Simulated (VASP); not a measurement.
Here is a VASP 6.6.1 calculation.

INCAR

```
ALGO = Normal ; DIPOL = 0.5 0.5 0.500
EDIFF = 1E-6 ; ENCUT = 400
GGA = PE ; GGA_COMPAT = False
IDIPOL = 3 ; ISIF = 2
ISMEAR = 0 ; IVDW = 12
LASPH = True ; LCHARG = False
LDIPOL = True ; LREAL = False
LWAVE = False ; NBANDS = 20
NELM = 120 ; NELMDL = -8
PREC = Accurate ; SIGMA = 0.1
```

Contents of KPOINTS:

```
k-points
0
Gamma
  15 15 1
```

File POSCAR:

```
WS2
1.0
    2.9990000000      0.0000000000      0.0000000000
   -1.4995000000      2.5972101859      0.0000000000
    0.0000000000      0.0000000000     32.0000000000
W S
1 2
Direct
    0.0000000000      0.0000000000      0.5000000000
    0.3333333333      0.6666666667      0.5515156250
    0.6666666667      0.3333333333      0.4484843750
```

Potentials or basis: VASP PAW PBE potentials, release 64 (W_sv, S).

Run with:

```bash
$ cat potpaw_PBE.64/W_sv/POTCAR potpaw_PBE.64/S/POTCAR > POTCAR
$ mpirun -np 1 vasp_std > vasp.out
```

What does it give for the dispersion energy per atom?

-0.341 eV.

Predict the band gap on the k mesh.

zero (bands 13 and 14 overlap by 0.59 eV).

Forces in eV/Å, atoms in the order of the input:
```
W    0.000  0.000  0.000
S    0.000  0.000  0.626
S    0.000  0.000 -0.626
```

Caveat: spin-orbit coupling is left out, which moves the levels of the heavy elements.

Timing: the PBE+D3(BJ) single point behind this (3 atoms in its input) took 4.2 min of wall time on one MPI rank of Intel Xeon (Emerald Rapids). The host was shared, so the time is rough.
